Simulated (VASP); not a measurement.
Runs of VASP 6.6.1 on K. The structure is that of space group Pm-3m (No. 221), or close to it. The cells are those of the table. This isn't the form of K at room conditions, which is bcc.

| level | potentials or basis | cell | k mesh | cutoff (eV) | gap on the mesh (eV) | pressure (GPa) |
| --- | --- | --- | --- | --- | --- | --- |
| LDA | VASP PAW LDA potentials, release 64 (K_sv) | a = 4.353 Å, 1 atom | 10 × 10 × 10 | 500 | none | -0.5 |
| r2SCAN | VASP PAW PBE potentials, release 64 (K_sv) | a = 4.249 Å, 1 atom | 10 × 10 × 10 | 550 | none | (a) |
| PBEsol | VASP PAW PBE potentials, release 64 (K_sv) | a = 4.370 Å, 1 atom | 10 × 10 × 10 | 500 | none | -0.2 |
| PBEsol | VASP PAW PBE potentials, release 64 (K_sv) | a = 4.257 Å, 1 atom | 10 × 10 × 10 | 500 | none | -0.1 |
| PBEsol | VASP PAW PBE potentials, release 64 (K_sv) | a = 4.562, b = 4.491, c = 4.504 Å, angles 90.6, 90.7, 90.2°, 1 atom | 8 × 8 × 8 | 500 | none | (b) |

Alike in all rows: task single point; no spin polarisation; smearing gaussian 0.1 eV.

Problem. Fill in the values left out.

Solution. (a) 0.1; (b) -0.4.

Caveats: the PAW data sets were made with another functional, which shifts forces and pressure a little (at least some runs).

A gap of «none» marks levels without a gap at the run's occupations.

Wall times: LDA single point, 14 s; PBEsol single point (3 runs), 12 s to 4.3 min each; r2SCAN single point, 67 s. They ran on one MPI rank of Intel Xeon (Emerald Rapids) or Intel Xeon 8481C. Launch command: `mpirun -np 1 vasp_std > vasp.out`. Each time covers all that its run computed. The hosts were shared with other jobs.
